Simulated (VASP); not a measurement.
# Ti (Fd-3m) in VASP: notebook

The runs below take Ti through single point, relaxation of cell and atoms, with PBEsol.

All numbers are computed with VASP 6.6.1; they aren't measurements. Logs are shortened: lines on timing, memory, paths and dates and some standing lists are left out, and cuts for length are marked.

## (1) The cell of the first run

Symmetry: Fd-3m, No. 227, cubic system. The conventional cell has a = 5.190 Å, b = 5.190 Å, c = 5.190 Å, α = 90.00°, β = 90.00°, γ = 90.00°. Within 3.0 Å of Ti (site symmetry -43m) lie 4 Ti at 2.25 Å.

This isn't the form of Ti at room conditions, which is hcp.

## (2) Single point, PBEsol

Contents of INCAR:

```
  ALGO = Normal
  EDIFF = 1E-6
  ENCUT = 500
  GGA = PS
  GGA_COMPAT = F
  ISIF = 2
  ISMEAR = 1
  LASPH = T
  LCHARG = F
  LREAL = F
  LWAVE = F
  NBANDS = 19
  NELM = 120
  PREC = Accurate
  SIGMA = 0.1
```

Contents of KPOINTS:

```
k-points
0
Gamma
  5 5 5
```

Contents of POSCAR:

```
Ti
1.0
    0.0000000000      2.5950245860      2.5950245860
    2.5950245860      0.0000000000      2.5950245860
    2.5950245860      2.5950245860      0.0000000000
Ti
2
Direct
    0.0000000000      0.0000000000      0.0000000000
    0.2500000000      0.2500000000      0.2500000000
```

Potentials or basis: VASP PAW PBE potentials, release 64 (Ti_sv).

Started as:

```
> cat potpaw_PBE.64/Ti_sv/POTCAR > POTCAR
> mpirun -np 1 vasp_std > vasp.out
```

OUTCAR:

```text
EDIFF = 1E-6
   ENCUT = 500
   GGA = PS
   ISIF = 2
   ISMEAR = 1
   LASPH = T
   LREAL = F
   NELM = 120
   PREC = Accurate

 ion  position               nearest neighbor table
   1  0.000  0.000  0.000-   2 2.25   2 2.25   2 2.25   2 2.25
   2  0.250  0.250  0.250-   1 2.25   1 2.25   1 2.25   1 2.25

  LATTYP: Found a face centered cubic cell.
 ALAT       =     5.1900491720

  Lattice vectors:

 A1 = (   0.0000000000,   2.5950245860,   2.5950245860)
 A2 = (   2.5950245860,   0.0000000000,   2.5950245860)
 A3 = (   2.5950245860,   2.5950245860,   0.0000000000)

Analysis of symmetry for initial positions (statically):
=====================================================================
 Subroutine PRICEL returns:
 Original cell was already a primitive cell.

 Routine SETGRP: Setting up the symmetry group for a
 face centered cubic supercell.

 Subroutine GETGRP returns: Found 48 space group operations
 (whereof 24 operations were pure point group operations)
 out of a pool of 48 trial point group operations.

The static configuration has the point symmetry T_d .
 The point group associated with its full space group is O_h .

Analysis of symmetry for dynamics (positions and initial velocities):
=====================================================================
 Subroutine PRICEL returns:
 Original cell was already a primitive cell.

 Routine SETGRP: Setting up the symmetry group for a
 face centered cubic supercell.

 Subroutine GETGRP returns: Found 48 space group operations
 (whereof 24 operations were pure point group operations)
 out of a pool of 48 trial point group operations.

The dynamic configuration has the point symmetry T_d .
 The point group associated with its full space group is O_h .

 Subroutine INISYM returns: Found 48 space group operations
 (whereof 24 operations are pure point group operations),
 and found     1 'primitive' translations

----------------------------------------------------------------------------------------

                                     Primitive cell

  volume of cell :      34.9506

  direct lattice vectors                    reciprocal lattice vectors
     0.000000000  2.595024586  2.595024586    -0.192676402  0.192676402  0.192676402
     2.595024586  0.000000000  2.595024586     0.192676402 -0.192676402  0.192676402
     2.595024586  2.595024586  0.000000000     0.192676402  0.192676402 -0.192676402

  length of vectors
     3.669918964  3.669918964  3.669918964     0.333725317  0.333725317  0.333725317

  position of ions in fractional coordinates (direct lattice)
     0.000000000  0.000000000  0.000000000
     0.250000000  0.250000000  0.250000000

  ion indices of the primitive-cell ions
   primitive index   ion index
                 1           1
                 2           2

----------------------------------------------------------------------------------------

 KPOINTS: k-points

Automatic generation of k-mesh.
 Grid dimensions read from file:
 generate k-points for:    5    5    5

 Generating k-lattice:

  Cartesian coordinates                     Fractional coordinates (reciprocal lattice)
    -0.038535280  0.038535280  0.038535280     0.200000000  0.000000000  0.000000000
     0.038535280 -0.038535280  0.038535280     0.000000000  0.200000000  0.000000000
     0.038535280  0.038535280 -0.038535280     0.000000000  0.000000000  0.200000000

  Length of vectors
     0.066745063  0.066745063  0.066745063

  Shift w.r.t. Gamma in fractional coordinates (k-lattice)
     0.000000000  0.000000000  0.000000000

 Subroutine IBZKPT returns following result:
 ===========================================

 Found     10 irreducible k-points:

 Following reciprocal coordinates:
            Coordinates               Weight
  0.000000  0.000000  0.000000      1.000000
  0.200000  0.000000  0.000000      8.000000
  0.400000  0.000000  0.000000      8.000000
  0.200000  0.200000  0.000000      6.000000
  0.400000  0.200000  0.000000     24.000000
 -0.400000  0.200000  0.000000     24.000000
 -0.200000  0.200000  0.000000     12.000000
  0.400000  0.400000  0.000000      6.000000
 -0.400000  0.400000  0.000000     12.000000
 -0.400000  0.400000  0.200000     24.000000
   k-points           NKPTS =     10   k-points in BZ     NKDIM =     10   number of bands    NBANDS=     19
   number of dos      NEDOS =    301   number of ions     NIONS =      2
   total plane-waves  NPLWV =  21952
   dimension x,y,z NGX =    28 NGY =   28 NGZ =   28
   dimension x,y,z NGXF=    56 NGYF=   56 NGZF=   56
   ions per type =               2
   NGX,Y,Z   is equivalent  to a cutoff of  12.68, 12.68, 12.68 a.u.
   NGXF,Y,Z  is equivalent  to a cutoff of  25.37, 25.37, 25.37 a.u.
 SYSTEM =  unknown system
   PREC   = accura    normal or accurate (medium, high low for compatibility)
   ISTART =      0    job   : 0-new  1-cont  2-samecut
   ICHARG =      2    charge: 1-file 2-atom 10-const
   ISPIN  =      1    spin polarized calculation?
   LNONCOLLINEAR =      F non collinear calculations
   LSORBIT =      F    spin-orbit coupling
   LASPH  =      T    aspherical Exc in radial PAW
   ENCUT  =  500.0 eV  36.75 Ry    6.06 a.u.   6.69  6.69  6.69*2*pi/ulx,y,z
   NELM   =    120;   NELMIN=  2; NELMDL= -5     # of ELM steps
   EDIFF  = 0.1E-05   stopping-criterion for ELM
   LREAL  =      F    real-space projection
   EDIFFG = 0.1E-04   stopping-criterion for IOM
   NSW    =      0    number of steps for IOM
   IBRION =     -1    ionic relax: 0-MD 1-quasi-New 2-CG
   NFREE  =      0    steps in history (QN), initial steepest desc. (CG)
   ISIF   =      2    stress and relaxation
   ISYM   =      2    0-nonsym 1-usesym 2-fastsym
   POTIM  = 0.5000    time-step for ionic-motion
   TEBEG  =    0.0;   TEEND  =   0.0 temperature during run
   PSTRESS=    0.0 pullay stress
   NELECT =      24.0000    total number of electrons
   NUPDOWN=      -1.0000    fix difference up-down
   EMIN   =  10.00;   EMAX   =-10.00  energy-range for DOS
   EFERMI =   0.00;   METHOD = LEGACY
   ISMEAR =     1;   SIGMA  =   0.10  broadening in eV -4-tet -1-fermi 0-gaus
   EFERMI_NEDOS =   21; number of points for ismear=-14 and -15
   IALGO  =     38    algorithm
   IMIX   =      4    mixing-type and parameters
     AMIX     =   0.40;   BMIX     =  1.00
     AMIX_MAG =   1.60;   BMIX_MAG =  1.00
  volume/ion in A,a.u.               =      17.48       117.93
  Fermi-wavevector in a.u.,A,eV,Ry     =   1.444310  2.729350 28.382182  2.086032
  Thomas-Fermi vector in A             =   2.562619
   LORBIT       =      0    0 simple, 1 ext, 2 COOP (PROOUT), +10 PAW based schemes
   GGA     = PS    functional components
   LHFCALC =     F    Hartree Fock is set to
   AEXX    =    0.0000 exact exchange contribution
   IVDW    =     0    specifies the selected vdW correction
   LEPSILON=     F    determine dielectric tensor
   LRPA    =     F    only Hartree local field effects (RPA)
 non-spin polarized calculation
 Methfessel and Paxton  Order N= 1 SIGMA  =   0.10
  energy-cutoff  :      500.00
  volume of cell :       34.95
 maximum number of plane-waves:       899
   NGX = 13   NGY = 13   NGZ = 13

 number of electron      24.0000005 magnetization

 Free energy of the ion-electron system (eV)
  ---------------------------------------------------
  ext. energy  EPLUGINS =         0.00000000
  ---------------------------------------------------
  free energy    TOTEN  =       -11.76868166 eV

  energy without entropy =      -11.76546880  energy(sigma->0) =      -11.76761071

 E-fermi :   7.7943     XC(G=0): -11.2924

 val. band max:        7.7627025053   @ k =   0.4000   0.0000   0.0000
 cond. band min:       7.7993040246   @ k =   0.2000   0.2000   0.0000
 fundamental gap:      0.0366015193
 Fermi energy:         7.7942770646

 k-point     1 :       0.0000    0.0000    0.0000
  band No.  band energies     occupation
      1     -48.6626      2.00000
      2     -47.4659      2.00000
      3     -25.2858      2.00000
      4     -25.2858      2.00000
      5     -25.2858      2.00000
      6     -23.8974      2.00000
[... 11 lines left out ...]
     18      13.0100      0.00000
     19      13.0100      0.00000

 k-point     2 :       0.2000    0.0000    0.0000
  band No.  band energies     occupation
      1     -48.5830      2.00000
      2     -47.5537      2.00000
      3     -25.3569      2.00000
      4     -25.3569      2.00000
      5     -25.3024      2.00000
      6     -23.8839      2.00000
[... 11 lines left out ...]
     18      12.9352      0.00000
     19      12.9352      0.00000

 k-point     3 :       0.4000    0.0000    0.0000
  band No.  band energies     occupation
      1     -48.4134      2.00000
      2     -47.7365      2.00000
      3     -25.4586      2.00000
      4     -25.4586      2.00000
      5     -25.3391      2.00000
      6     -23.8497      2.00000
[... 11 lines left out ...]
     18      12.5635      0.00000
     19      12.5635      0.00000

 k-point     4 :       0.2000    0.2000    0.0000
  band No.  band energies     occupation
      1     -48.5534      2.00000
      2     -47.5860      2.00000
      3     -25.4388      2.00000
      4     -25.4388      2.00000
      5     -25.1520      2.00000
      6     -24.0408      2.00000
[... 11 lines left out ...]
     18      12.3221      0.00000
     19      13.2232      0.00000

 k-point     5 :       0.4000    0.2000    0.0000
  band No.  band energies     occupation
      1     -48.3962      2.00000
      2     -47.7546      2.00000
      3     -25.5821      2.00000
      4     -25.5364      2.00000
      5     -25.0537      2.00000
      6     -24.1291      2.00000
[... 11 lines left out ...]
     18      11.8741      0.00000
     19      13.0575      0.00000

 k-point     6 :      -0.4000    0.2000    0.0000
  band No.  band energies     occupation
      1     -48.3077      2.00000
      2     -47.8475      2.00000
      3     -25.6639      2.00000
      4     -25.5240      2.00000
      5     -25.0514      2.00000
      6     -24.1135      2.00000
[... 11 lines left out ...]
     18      12.0708      0.00000
     19      12.8593      0.00000

 k-point     7 :      -0.2000    0.2000    0.0000
  band No.  band energies     occupation
      1     -48.4642      2.00000
      2     -47.6822      2.00000
      3     -25.5635      2.00000
      4     -25.4164      2.00000
      5     -25.1742      2.00000
      6     -23.9994      2.00000
[... 11 lines left out ...]
     18      12.0134      0.00000
     19      13.2256      0.00000

 k-point     8 :       0.4000    0.4000    0.0000
  band No.  band energies     occupation
      1     -48.2629      2.00000
      2     -47.8939      2.00000
      3     -25.6385      2.00000
      4     -25.6385      2.00000
      5     -24.8113      2.00000
      6     -24.3943      2.00000
[... 11 lines left out ...]
     18      11.7644      0.00000
     19      13.1182      0.00000

 k-point     9 :      -0.4000    0.4000    0.0000
  band No.  band energies     occupation
      1     -48.1367      2.00000
      2     -48.0229      2.00000
      3     -25.7081      2.00000
      4     -25.6316      2.00000
      5     -24.7214      2.00000
      6     -24.4598      2.00000
[... 11 lines left out ...]
     18      12.8361      0.00000
     19      12.8928      0.00000

 k-point    10 :      -0.4000    0.4000    0.2000
  band No.  band energies     occupation
      1     -48.2281      2.00000
      2     -47.9298      2.00000
      3     -25.6919      2.00000
      4     -25.6144      2.00000
      5     -24.8221      2.00000
      6     -24.3440      2.00000
[... 11 lines left out ...]
     18      12.0273      0.00000
     19      13.0889      0.00000

------------------------ aborting loop because EDIFF is reached ----------------------------------------

  FORCE on cell =-STRESS in cart. coord.  units (eV):
  Direction    XX          YY          ZZ          XY          YZ          ZX
  --------------------------------------------------------------------------------------
  -------------------------------------------------------------------------------------
  Total        1.2329248      1.2329248      1.2329248      0.0000000      0.0000000      0.0000000
  in kB       56.5187778     56.5187778     56.5187778      0.0000000      0.0000000      0.0000000
  external PRESSURE =      56.5187778 kB  Pullay stress =       0.0000000 kB

 VOLUME and BASIS-vectors are now :
 -----------------------------------------------------------------------------
  energy-cutoff  :      500.00
  volume of cell :       34.95
      direct lattice vectors                 reciprocal lattice vectors
     0.000000000  2.595024586  2.595024586    -0.192676402  0.192676402  0.192676402
     2.595024586  0.000000000  2.595024586     0.192676402 -0.192676402  0.192676402
     2.595024586  2.595024586  0.000000000     0.192676402  0.192676402 -0.192676402

 POSITION                                       TOTAL-FORCE (eV/Angst)
 -----------------------------------------------------------------------------------
      0.00000      0.00000      0.00000        -0.000000     -0.000000      0.000000
      1.29751      1.29751      1.29751         0.000000      0.000000     -0.000000
 -----------------------------------------------------------------------------------
    total drift:                                0.000000      0.000000      0.000000

  FREE ENERGIE OF THE ION-ELECTRON SYSTEM (eV)
  ---------------------------------------------------
  free  energy   TOTEN  =       -11.7686816601 eV

  energy  without entropy=      -11.7654687953  energy(sigma->0) =      -11.76761071
```

Wall time 7.7 s (1 thread of Intel Xeon 8481C, shared host); peak memory 0.15 GiB.

Results:

- Free energy: -11.7687 eV
- Pressure: 5.7 GPa
- Band gap on the k mesh: zero (bands 12 and 13 overlap by 0.53 eV)

Levels at points of the mesh, in eV from the Fermi level:
```
           k point  band 9  band 10  band 11  band 12  band 13  band 14  band 15  band 16
(0.00, 0.00, 0.00)   -5.29    -1.10    -1.10    -0.11    -0.11    -0.11     2.26     2.26
```

Caveat: the k points lie up to 0.42 Å⁻¹ apart, too coarse for converged energies and pressures of a metal; the PAW data sets were made with another functional, which shifts forces and pressure a little.

[end of part 1 of 2]

The gap in the log of VASP goes by the Fermi energy; the results here count the filled bands.